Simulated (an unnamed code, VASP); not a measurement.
**One calculation of SrRuN2, two programs**

```xyz
4
Lattice="3.8730 0.0000 0.0000 0.0000 3.8730 0.0000 0.0000 0.0000 3.9104" Properties=species:S:1:pos:R:3 pbc="T T T"
Sr    1.9365    1.9365    1.9552
Ru    0.0000    0.0000    0.0000
N     1.9365    0.0000    0.0000
N     0.0000    1.9365    0.0000
```

Alike in both runs: functional PBE; k mesh 12 × 12 × 12; occupations gaussian, width 0.1 eV; no spin polarisation.

The unnamed code relaxed the structure, and its values are those at the end. VASP's run is a single point on that final structure, the one shown.

```csv
,VASP,unnamed code
version,VASP 6.6.1,unnamed code
potentials or method,"VASP PAW PBE potentials, release 64 (Sr_sv, Ru_pv, N)","scalar-relativistic, plane waves, PAW"
plane-wave cutoff (eV),520,420
valence electrons in the cell,34,36
```

```tsv
	VASP	unnamed code	unnamed code less VASP
gap on the k mesh at the Fermi level (eV)	none	none	-
pressure (GPa)	0.2	0.0	-0.22
```

A gap of «none» marks a metal or a gap that the smearing closes. VASP's potentials hold 34 valence electrons a cell and the unnamed code's 36, so a difference there can come from the potentials and not from the codes.

Time and hardware:

|  | unnamed code | VASP |
| --- | --- | --- |
| wall time | 192 s | not given |
| run on | 1 thread | 1 core |
| processor | Intel Xeon at 2.5 GHz (Skylake/Cascade Lake) | Intel Xeon 6975P-C (Granite Rapids) |
| launch command | `dft run input.yaml --threads 1 --pin off --max-ram 2560MiB --backend cpu --events-out ev --progress --plain --runs-dir out` | `mpirun -np 1 vasp_std > vasp.out` |

Each run was timed once on a shared host, so it is rough. The unnamed code's time covers its whole relaxation, of 7 steps. The unnamed code was a development build. These times show the scale of the cost.
